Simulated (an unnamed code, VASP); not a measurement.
# AlN: VASP beside the unnamed code

The input INCAR:

```
PREC     = Accurate       # precision mode
ENCUT    = 600            # plane-wave cutoff, eV
EDIFF    = 1E-6           # SCF threshold, eV
ISMEAR   = 0              # smearing method
SIGMA    = 0.02           # smearing width, eV
LREAL    = False          # projectors in reciprocal space
LASPH    = True           # aspherical terms in the spheres
NELM     = 60             # most SCF steps
ALGO     = Normal         # electronic algorithm
ISIF     = 3              # what is computed and relaxed
LWAVE    = False          # write WAVECAR
LCHARG   = False          # write CHGCAR
GGA      = CA             # functional
IBRION   = 2              # ionic algorithm
NSW      = 100            # ionic steps
EDIFFG   = -0.002         # ionic threshold
```

The input KPOINTS:

```
Automatic mesh
0
Gamma
  9 9 4
```

File POSCAR:

```
AlN
1.0
    3.1285881400      0.0000000000      0.0000000000
   -1.5642940700      2.7094368000      0.0000000000
    0.0000000000      0.0000000000      5.0169550000
Al N
2 2
Direct
    0.6666666700      0.3333333300      0.4992870000
    0.3333333300      0.6666666700      0.9992870000
    0.6666666700      0.3333333300      0.8807130000
    0.3333333300      0.6666666700      0.3807130000
```

Input for the unnamed code:

```yaml
crystal:
  lattice:
    - [3.12858814, 0.0, 0.0]
    - [-1.56429407, 2.7094368, 0.0]
    - [0.0, 0.0, 5.016955]
  atoms:
    - { symbol: Al, position: [0.66666667, 0.33333333, 0.499287] }
    - { symbol: Al, position: [0.33333333, 0.66666667, 0.999287] }
    - { symbol: "N", position: [0.66666667, 0.33333333, 0.880713] }
    - { symbol: "N", position: [0.33333333, 0.66666667, 0.380713] }
basis:
  ecutwfc: 420
kpoints:
  mp_grid: { grid: [9, 9, 4] }
hamiltonian:
  xc: lda
  pseudopotentials: { kind: paw, paw: { folder: soft_1 } }
scf:
  occupations: { method: gaussian, width: 0.02 }
output:
  forces: true
  stress: true
  eigenvalues: true
relax:
  adjacent_minimum: "off"
  f_tol: 0.002
  max_steps: 80
  cell: { stress_tol: 0.02 }
```

Alike in both runs: task relaxation of cell and atoms; functional LDA; k mesh 9 × 9 × 4; occupations gaussian, width 0.02 eV; no spin polarisation.

|  | VASP | unnamed code |
| --- | --- | --- |
| version | VASP 6.6.1 | unnamed code |
| potentials or method | VASP PAW LDA potentials, release 64 (Al, N), cutoff 600 eV | scalar-relativistic, plane waves, PAW |
| valence electrons in the cell | 16 | 16 |

The unnamed code gave:

| Quantity | Value |
| --- | --- |
| gap on the k mesh at the Fermi level, each at its own relaxed structure (eV) | 4.42 |
| relaxed volume (Å³/atom) | 10.21 |
| relaxed cell length with the largest relative difference (Å) | 4.943 |

Question: What did VASP give for the same quantities?

Answer: gap on the k mesh at the Fermi level, each at its own relaxed structure (eV): 4.40; relaxed volume (Å³/atom): 10.24; relaxed cell length with the largest relative difference (Å): 4.948.

LDA's correlation is that of Perdew and Zunger in VASP and of Perdew and Wang (1992) in the unnamed code.

How long it took:

|  | VASP | unnamed code |
| --- | --- | --- |
| wall time | not given | 3.3 s |
| run on | 1 core | 8 threads |
| processor | Intel Xeon 8259CL | Intel Xeon Platinum 8259CL (Skylake/Cascade Lake) |
| launch command | `mpirun -np 1 vasp_std > vasp.out` | `dft run input.yaml --threads 8 --pin off --max-ram 22528MiB --backend cpu --events-out ev --progress --plain --runs-dir out` |

Each run was timed once on a host shared with other jobs, which can slow it. The unnamed code's time covers its whole relaxation, of 8 steps. The unnamed code was a development build.
